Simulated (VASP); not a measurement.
# AsIr in VASP: a series of runs, part 2 of 2

VASP 6.6.1. The steps go on from the part before.

### Step 4. Single point, PBEsol

This run uses another cell than the first one, of 16.32 Å³/atom, 0.971 times its volume.

File INCAR:

```
SYSTEM = AsIr
PREC = Accurate ; ENCUT = 520
EDIFF = 1E-7 ; ISMEAR = 0
SIGMA = 0.05 ; LREAL = .False.
LASPH = .True. ; NELM = 60
ALGO = Normal ; ISIF = 2
LWAVE = .False. ; LCHARG = .False.
GGA = PS ; NBANDS = 22
```

File KPOINTS:

```
Automatic mesh
0
Gamma
  8 8 8
  0 0 0
```

File POSCAR:

```
AsIr
1.0
    2.9162033005      0.0000000000      0.0000000000
    0.0000000000      2.8870412675      0.0000000000
    0.0000000000      0.0000000000      7.7543056971
Ir As
2 2
Direct
    0.0000000000      0.5000000000      0.0000000000
    0.5000000000      0.0000000000      0.5000000000
    0.0000000000      0.0000000000      0.2500000000
    0.0000000000      0.0000000000      0.7500000000
```

Started as:

```console
$ cat potpaw_PBE.64/Ir/POTCAR potpaw_PBE.64/As/POTCAR > POTCAR
$ mpirun -np 1 vasp_std > vasp.out
```

Wall time 2.7 min (1 thread of Intel Xeon Platinum 8259CL at 2.50GHz (Skylake/Cascade Lake), shared host); peak memory 0.3 GiB.

It converged, with:

```
Free energy            : -29.7904 eV
Pressure               : 2.6 GPa
Largest force          : 0.163 eV/Å
Band gap on the k mesh : zero (band 14 reaches 8.83 eV, above the bottom of band 15 at 7.38 eV)
```

Forces on the atoms (eV/Å):
```
Ir   0.000  0.000  0.000
Ir   0.000  0.000  0.000
As   0.000  0.000  0.163
As   0.000  0.000 -0.163
```

Stress tensor (GPa, compression positive):
```
1.30 0.00 0.00
0.00 3.84 0.00
0.00 0.00 2.73
```

Levels at points of the mesh, in eV from the Fermi level:
| k point | band 12 | band 13 | band 14 | band 15 | band 16 | band 17 |
| --- | --- | --- | --- | --- | --- | --- |
| (0.00, 0.00, 0.00) | -1.57 | -0.16 | -0.14 | 1.95 | 2.22 | 3.15 |
| (0.50, 0.00, 0.00) | -1.59 | -1.48 | -1.11 | 1.45 | 1.59 | 3.71 |
| (0.00, 0.50, 0.00) | -1.69 | -1.48 | -1.19 | 1.61 | 1.71 | 3.82 |
| (0.50, 0.50, 0.00) | -2.35 | 0.73 | 0.77 | 0.79 | 1.07 | 1.79 |
| (0.00, 0.00, 0.50) | -1.87 | -0.16 | -0.14 | 3.31 | 3.52 | 3.94 |
| (0.50, 0.00, 0.50) | -1.60 | -1.10 | 0.78 | 0.89 | 1.16 | 3.26 |
| (0.00, 0.50, 0.50) | -1.70 | -1.18 | 0.84 | 0.98 | 1.20 | 3.44 |
| (0.50, 0.50, 0.50) | -2.18 | 0.58 | 0.62 | 1.09 | 1.18 | 2.54 |

Caveat: the PAW data sets were made with another functional, which shifts forces and pressure a little; spin-orbit coupling is left out, which moves the levels of the heavy elements.

### Step 5. Single point, PBEsol (atom 1 (Ir) moved 0.05 Å along y)

File INCAR:

```
SYSTEM = AsIr
ALGO = Normal
EDIFF = 1E-6
ENCUT = 520
GGA = PS
ISIF = 2
ISMEAR = 0
LASPH = .True.
LCHARG = .True.
LELF = .True.
LREAL = .False.
LVHAR = .True.
LWAVE = .False.
NBANDS = 22
NELM = 100
PREC = Accurate
SIGMA = 0.05
```

File KPOINTS:

```
k-points
0
Gamma
  8 8 8
  0 0 0
```

File POSCAR:

```
AsIr
1.0
    2.9162033005      0.0000000000      0.0000000000
    0.0000000000      2.9162033005      0.0000000000
    0.0000000000      0.0000000000      7.7543056971
Ir As
2 2
Direct
    0.0000000000      0.5171455810      0.0000000000
    0.5000000000      0.0000000000      0.5000000000
    0.0000000000      0.0000000000      0.2500000000
    0.0000000000      0.0000000000      0.7500000000
```

Potentials or basis: VASP PAW PBE potentials, release 64 (Ir, As).

Started as:

```console
$ cat potpaw_PBE.64/Ir/POTCAR potpaw_PBE.64/As/POTCAR > POTCAR
$ mpirun -np 1 vasp_std > vasp.out
```

OUTCAR:

```text
SYSTEM = AsIr
   EDIFF = 1E-6
   ENCUT = 520
   GGA = PS
   ISIF = 2
   ISMEAR = 0
   LASPH = .True.
   LREAL = .False.
   NELM = 100
   PREC = Accurate

 ion  position               nearest neighbor table
   1  0.000  0.517  0.000-   3 2.40   4 2.40   3 2.46   4 2.46
   2  0.500  0.000  0.500-   3 2.43   4 2.43   3 2.43   4 2.43
   3  0.000  0.000  0.250-   1 2.40   2 2.43   2 2.43   1 2.46
   4  0.000  0.000  0.750-   1 2.40   2 2.43   2 2.43   1 2.46

  LATTYP: Found a simple tetragonal cell.
 ALAT       =     2.9162033005
 C/A-ratio  =     2.6590415338

  Lattice vectors:

 A1 = (   2.9162033005,   0.0000000000,   0.0000000000)
 A2 = (   0.0000000000,   2.9162033005,   0.0000000000)
 A3 = (   0.0000000000,   0.0000000000,   7.7543056971)

Analysis of symmetry for initial positions (statically):
=====================================================================
 Subroutine PRICEL returns:
 Original cell was already a primitive cell.

 Routine SETGRP: Setting up the symmetry group for a
 simple tetragonal supercell.

 Subroutine GETGRP returns: Found  4 space group operations
 (whereof  4 operations were pure point group operations)
[... 163 lines left out ...]
  ext. energy  EPLUGINS =         0.00000000
  ---------------------------------------------------
  free energy    TOTEN  =       -29.78925047 eV

  energy without entropy =      -29.78491695  energy(sigma->0) =      -29.78708371

 E-fermi :   7.8340     XC(G=0): -12.1815

 val. band max:        7.8217023762   @ k =  -0.2500   0.5000   0.3750
 cond. band min:       7.8408591304   @ k =   0.3750   0.1250   0.0000
 fundamental gap:      0.0191567542
 Fermi energy:         7.8340355227

 k-point     1 :       0.0000    0.0000    0.0000
  band No.  band energies     occupation
      1      -7.1322      2.00000
      2      -5.6578      2.00000
      3      -1.2353      2.00000
      4       2.3526      2.00000
      5       3.4345      2.00000
      6       3.4842      2.00000
[... 589 lines left out ...]
     21      14.4585      0.00000
     22      14.9539      0.00000

 [... further k-points ...]
[... 5 lines left out ...]
  --------------------------------------------------------------------------------------
  -------------------------------------------------------------------------------------
  Total        0.3049328      0.3137548      0.6301011      0.0000000      0.0000000      0.0000000
  in kB        7.4086003      7.6229382     15.3088416      0.0000000      0.0000000      0.0000000
  external PRESSURE =      10.1134600 kB  Pullay stress =       0.0000000 kB

 VOLUME and BASIS-vectors are now :
 -----------------------------------------------------------------------------
  energy-cutoff  :      520.00
  volume of cell :       65.94
      direct lattice vectors                 reciprocal lattice vectors
     2.916203300  0.000000000  0.000000000     0.342911621  0.000000000  0.000000000
     0.000000000  2.916203300  0.000000000     0.000000000  0.342911621  0.000000000
     0.000000000  0.000000000  7.754305697     0.000000000  0.000000000  0.128960611

 POSITION                                       TOTAL-FORCE (eV/Angst)
 -----------------------------------------------------------------------------------
      0.00000      1.50810      0.00000        -0.000000     -0.424402      0.000000
      1.45810      0.00000      3.87715        -0.000000      0.050637      0.000000
      0.00000      0.00000      1.93858         0.000000      0.186883      0.028656
      0.00000      0.00000      5.81573         0.000000      0.186883     -0.028656
 -----------------------------------------------------------------------------------
    total drift:                                0.000000      0.000142     -0.000000

  FREE ENERGIE OF THE ION-ELECTRON SYSTEM (eV)
  ---------------------------------------------------
  free  energy   TOTEN  =       -29.7892504671 eV

  energy  without entropy=      -29.7849169531  energy(sigma->0) =      -29.78708371
```

OSZICAR:

```text
N       E                     dE             d eps       ncg     rms          rms(c)
DAV:   1     0.207100384394E+03    0.20710E+03   -0.12080E+04  5500   0.118E+03
DAV:   2    -0.176558231205E+02   -0.22476E+03   -0.20854E+03  5506   0.310E+02
DAV:   3    -0.305714657194E+02   -0.12916E+02   -0.12363E+02  7070   0.767E+01
DAV:   4    -0.308584681107E+02   -0.28700E+00   -0.28624E+00  6328   0.119E+01
DAV:   5    -0.308635684595E+02   -0.51003E-02   -0.50992E-02  7084   0.153E+00    0.188E+01
DAV:   6    -0.300155674862E+02    0.84800E+00   -0.29449E+00  7254   0.172E+01    0.692E+00
DAV:   7    -0.298454827195E+02    0.17008E+00   -0.57861E-01  7208   0.673E+00    0.430E+00
DAV:   8    -0.297916476525E+02    0.53835E-01   -0.15156E-01  6940   0.394E+00    0.528E-01
DAV:   9    -0.297913858010E+02    0.26185E-03   -0.22210E-02  8292   0.114E+00    0.378E-01
DAV:  10    -0.297894308665E+02    0.19549E-02   -0.12285E-02  7576   0.901E-01    0.130E-01
DAV:  11    -0.297892547683E+02    0.17610E-03   -0.11252E-03  6832   0.301E-01    0.464E-02
DAV:  12    -0.297892489552E+02    0.58131E-05   -0.58848E-05  6494   0.556E-02    0.165E-02
DAV:  13    -0.297892502745E+02   -0.13194E-05   -0.35332E-06  6236   0.139E-02    0.638E-03
DAV:  14    -0.297892504671E+02   -0.19257E-06   -0.54047E-07  3746   0.611E-03
   1 F= -.29789250E+02 E0= -.29787084E+02  d E =-.433351E-02
```

Run time: 2.7 min. Hardware: 1 thread of Intel Xeon Platinum 8259CL at 2.50GHz (Skylake/Cascade Lake), shared host; peak memory 0.3 GiB.

Results:

```yaml
Free_energy: -29.7893 eV
Pressure: 1.0 GPa
Largest_force: 0.424 eV/Å
Band_gap_on_the_k_mesh: zero (band 14 reaches 8.64 eV, above the bottom of band 15 at 7.24 eV)
```

Forces in eV/Å, atoms in the order of the input:
```
Ir   0.000 -0.424  0.000
Ir   0.000  0.051  0.000
As   0.000  0.187  0.029
As   0.000  0.187 -0.029
```

Stress tensor (GPa, compression positive):
```
0.74 0.00 0.00
0.00 0.76 0.00
0.00 0.00 1.53
```

Caveat: the cell differs from its parent crystal (atom 1 (Ir) moved 0.05 Å along y); the PAW data sets were made with another functional, which shifts forces and pressure a little; spin-orbit coupling is left out, which moves the levels of the heavy elements.

### Step 6. Relaxation of shape and atoms at fixed volume, PBEsol (volume scaled by 0.960)

File INCAR:

```
ALGO     = Normal         # electronic algorithm
EDIFF    = 1E-6           # SCF threshold, eV
EDIFFG   = -0.01          # ionic threshold
ENCUT    = 600            # plane-wave cutoff, eV
GGA      = PS             # functional
IBRION   = 2              # ionic algorithm
ISIF     = 4              # what is computed and relaxed
ISMEAR   = 0              # smearing method
LASPH    = True           # aspherical terms in the spheres
LCHARG   = False          # write CHGCAR
LREAL    = False          # projectors in reciprocal space
LWAVE    = False          # write WAVECAR
NELM     = 100            # most SCF steps
NSW      = 60             # ionic steps
PREC     = Accurate       # precision mode
SIGMA    = 0.05           # smearing width, eV
```

File KPOINTS:

```
k-points
0
Gamma
  8 8 8
```

File POSCAR:

```
AsIr
1.0
    2.8694483608      0.0000000000      0.0000000000
    0.0000000000      2.8694483608      0.0000000000
    0.0000000000      0.0000000000      7.6887000478
Ir As
2 2
Direct
    0.0000000000      0.5000000000      0.0000000000
    0.5000000000      0.0000000000      0.5000000000
    0.0000000000      0.0000000000      0.2500000000
    0.0000000000      0.0000000000      0.7500000000
```

Potentials or basis: VASP PAW PBE potentials, release 64 (Ir, As).

Started as:

```console
$ cat potpaw_PBE.64/Ir/POTCAR potpaw_PBE.64/As/POTCAR > POTCAR
$ mpirun -np 1 vasp_std > vasp.out
```

Run time: 2.8 min. Hardware: 1 thread of Intel Xeon Platinum 8259CL at 2.50GHz (Skylake/Cascade Lake), shared host; peak memory 0.26 GiB.

It converged, with:

- Free energy: -29.7248 eV
- Energy gained by relaxing: 1.0 meV/atom
- Ionic steps: 3
- Pressure after relaxing: 8.7 GPa
- Band gap on the k mesh: zero (band 14 reaches 9.33 eV, above the bottom of band 15 at 7.84 eV)

Step by step:
```csv
step,energy change (eV),largest force (eV/Å),pressure (GPa),volume (Å³)
1,0.0000,0.0000,9.53,63.31
2,-0.0020,0.0000,8.08,63.31
3,-0.0042,0.0000,8.68,63.31
```

Final structure:
```yaml
crystal:
  lattice:
    - [2.86047, 0.00000, 0.00000]
    - [0.00000, 2.86047, 0.00000]
    - [0.00000, 0.00000, 7.73702]
  atoms:
    - { symbol: Ir, position: [0.00000, 0.50000, 0.00000] }
    - { symbol: Ir, position: [0.50000, 0.00000, 0.50000] }
    - { symbol: As, position: [0.00000, 0.00000, 0.25000] }
    - { symbol: As, position: [0.00000, 0.00000, 0.75000] }
```

Levels at points of the mesh, in eV from the Fermi level:
| k point | band 11 | band 12 | band 13 | band 14 | band 15 | band 16 | band 17 | band 18 |
| --- | --- | --- | --- | --- | --- | --- | --- | --- |
| (0.00, 0.00, 0.00) | -1.70 | -1.70 | -0.14 | -0.13 | 2.18 | 2.18 | 3.13 | 5.84 |
| (0.50, 0.00, 0.00) | -2.13 | -1.74 | -1.67 | -1.20 | 1.64 | 1.73 | 3.74 | 4.64 |
| (0.50, 0.50, 0.00) | -3.16 | -2.38 | 0.79 | 0.86 | 0.86 | 0.93 | 1.83 | 1.83 |
| (0.00, 0.00, 0.50) | -2.03 | -2.03 | -0.13 | -0.13 | 3.54 | 3.54 | 4.16 | 4.16 |
| (0.50, 0.00, 0.50) | -2.01 | -1.75 | -1.19 | 0.81 | 0.99 | 1.01 | 3.46 | 4.09 |
| (0.50, 0.50, 0.50) | -2.44 | -2.44 | 0.61 | 0.61 | 1.14 | 1.14 | 2.45 | 2.45 |

Caveat: the cell differs from its parent crystal (volume scaled by 0.960); the PAW data sets were made with another functional, which shifts forces and pressure a little; spin-orbit coupling is left out, which moves the levels of the heavy elements.

### Step 7. Relaxation of shape and atoms at fixed volume, PBEsol (volume scaled by 0.980)

File INCAR:

```
PREC = Accurate ; ENCUT = 600
EDIFF = 1E-6 ; ISMEAR = 0
SIGMA = 0.05 ; LREAL = F
LASPH = T ; NELM = 60
ALGO = Normal ; ISIF = 4
LWAVE = F ; LCHARG = F
GGA = PS ; IBRION = 2
NSW = 60 ; EDIFFG = -0.01
```

File KPOINTS:

```
Automatic mesh
0
Gamma
  8 8 8
```

File POSCAR:

```
AsIr
1.0
    2.8966308765      0.0000000000      0.0000000000
    0.0000000000      2.8966308765      0.0000000000
    0.0000000000      0.0000000000      7.7022618089
Ir As
2 2
Direct
    0.0000000000      0.5000000000      0.0000000000
    0.5000000000      0.0000000000      0.5000000000
    0.0000000000      0.0000000000      0.2500000000
    0.0000000000      0.0000000000      0.7500000000
```

Started as:

```console
$ cat potpaw_PBE.64/Ir/POTCAR potpaw_PBE.64/As/POTCAR > POTCAR
$ mpirun -np 1 vasp_std > vasp.out
```

Wall time 2.9 min (1 thread of Intel Xeon Platinum 8259CL at 2.50GHz (Skylake/Cascade Lake), shared host); peak memory 0.26 GiB.

It converged, with:

| Quantity | Value |
| --- | --- |
| Free energy | -29.7787 eV |
| Energy gained by relaxing | 1.0 meV/atom |
| Ionic steps | 3 |
| Pressure after relaxing | 4.5 GPa |
| Band gap on the k mesh | zero (band 14 reaches 8.96 eV, above the bottom of band 15 at 7.55 eV) |

Step by step:
```
step  energy change (eV)  largest force (eV/Å)  pressure (GPa)  volume (Å³)
   1              0.0000                0.0000            5.32        64.63
   2             -0.0022                0.0000            3.96        64.63
   3             -0.0040                0.0000            4.50        64.63
```

Final structure:
```
Ir As
1.0
     2.88764    0.00000    0.00000
     0.00000    2.88764    0.00000
     0.00000    0.00000    7.75032
Ir As
2 2
Direct
  0.00000 0.50000 0.00000
  0.50000 0.00000 0.50000
  0.00000 0.00000 0.25000
  0.00000 0.00000 0.75000
```

Levels at points of the mesh, in eV from the Fermi level:
| k point | band 10 | band 11 | band 12 | band 13 | band 14 | band 15 | band 16 | band 17 | band 18 |
| --- | --- | --- | --- | --- | --- | --- | --- | --- | --- |
| (0.00, 0.00, 0.00) | -3.56 | -1.65 | -1.65 | -0.16 | -0.14 | 2.11 | 2.11 | 3.14 | 5.75 |
| (0.50, 0.00, 0.00) | -2.09 | -1.99 | -1.68 | -1.55 | -1.17 | 1.57 | 1.67 | 3.75 | 4.49 |
| (0.50, 0.50, 0.00) | -4.01 | -3.02 | -2.36 | 0.77 | 0.79 | 0.79 | 1.02 | 1.83 | 1.83 |
| (0.00, 0.00, 0.50) | -3.44 | -1.98 | -1.98 | -0.15 | -0.15 | 3.45 | 3.45 | 4.09 | 4.09 |
| (0.50, 0.00, 0.50) | -3.13 | -1.95 | -1.69 | -1.16 | 0.80 | 0.95 | 1.12 | 3.38 | 3.95 |
| (0.50, 0.50, 0.50) | -3.60 | -2.31 | -2.31 | 0.61 | 0.61 | 1.13 | 1.13 | 2.52 | 2.52 |

Caveat: the cell differs from its parent crystal (volume scaled by 0.980); the PAW data sets were made with another functional, which shifts forces and pressure a little; spin-orbit coupling is left out, which moves the levels of the heavy elements.

### Step 8. Summary

| task | cell | cutoff (eV) | gap on the mesh (eV) | pressure (GPa) | largest force (eV/Å) |
| --- | --- | --- | --- | --- | --- |
| single point | a = 2.944, b = 2.944, c = 7.763 Å, 4 atoms | 520 | none | -2.3 | - |
| single point | a = 2.971, b = 2.971, c = 7.768 Å, 4 atoms | 520 | none | -5.1 | - |
| single point | a = 2.916, b = 2.887, c = 7.754 Å, 4 atoms | 520 | none | 2.6 | 0.16 |
| single point | a = 2.916, b = 2.916, c = 7.754 Å, 4 atoms | 520 | none | 1.0 | 0.42 |
| relaxation of shape and atoms at fixed volume | relaxed from a = 2.869, b = 2.869, c = 7.689 Å, 4 atoms | 600 | none | 8.7 | - |
| relaxation of shape and atoms at fixed volume | relaxed from a = 2.897, b = 2.897, c = 7.702 Å, 4 atoms | 600 | none | 4.5 | - |

Alike in all rows: level PBEsol; potentials or basis VASP PAW PBE potentials, release 64 (Ir, As); no spin polarisation; k mesh 8 × 8 × 8; smearing gaussian 0.05 eV.

Caveats: the PAW data sets were made with another functional, which shifts forces and pressure a little; spin-orbit coupling is left out, which moves the levels of the heavy elements.

Total energies depend on the potentials used, so only differences within one code and one set of settings carry meaning.
